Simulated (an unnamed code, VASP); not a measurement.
# Hf2B: VASP beside the unnamed code

```
Hf B
1.0
    -1.45954    1.45954    5.75854
     1.45954   -1.45954    5.75854
     1.45954    1.45954   -5.75854
Hf B
2 1
Direct
  0.63482 0.63482 0.00000
  0.36518 0.36518 0.00000
  0.00000 0.00000 0.00000
```

Alike in both runs: functional PBE; k mesh 8 × 8 × 8; occupations gaussian, width 0.1 eV; no spin polarisation.

The unnamed code relaxed the structure, and its values are those at the end. VASP's run is a single point on that final structure, the one shown.

|  | VASP | unnamed code |
| --- | --- | --- |
| version | VASP 6.6.1 | unnamed code |
| potentials or method | VASP PAW PBE potentials, release 64 (Hf_pv, B) | scalar-relativistic, plane waves, PAW |
| plane-wave cutoff (eV) | 520 | 420 |
| valence electrons in the cell | 23 | 55 |

|  | VASP | unnamed code | unnamed code less VASP |
| --- | --- | --- | --- |
| gap on the k mesh at the Fermi level (eV) | none | none | - |
| pressure (GPa) | -0.4 | 0.1 | +0.43 |
| rms of the force components (eV/Å) | 0.011 | 0.003 | -0.0072 |

A gap of «none» marks a metal or a gap that the smearing closes. With one functional, cell and mesh, what is left measures potentials, basis and numerics. VASP's potentials hold 23 valence electrons a cell and the unnamed code's 55, so a difference there can come from the potentials and not from the codes.

The k mesh is coarse, so the values compare programs but aren't converged. Neither program's run includes spin-orbit coupling.

Cost of the runs:

- unnamed code: 243 s of wall time on 1 thread (processor not recorded), started by `dft run input.yaml --threads 1 --pin off --max-ram 2560MiB --backend cpu --events-out ev --progress --plain --runs-dir out`.

Each time is that of a single run on a shared host, so it is rough. The unnamed code's time covers its whole relaxation, of 22 steps. The unnamed code was a development build. These times show the scale of the cost.
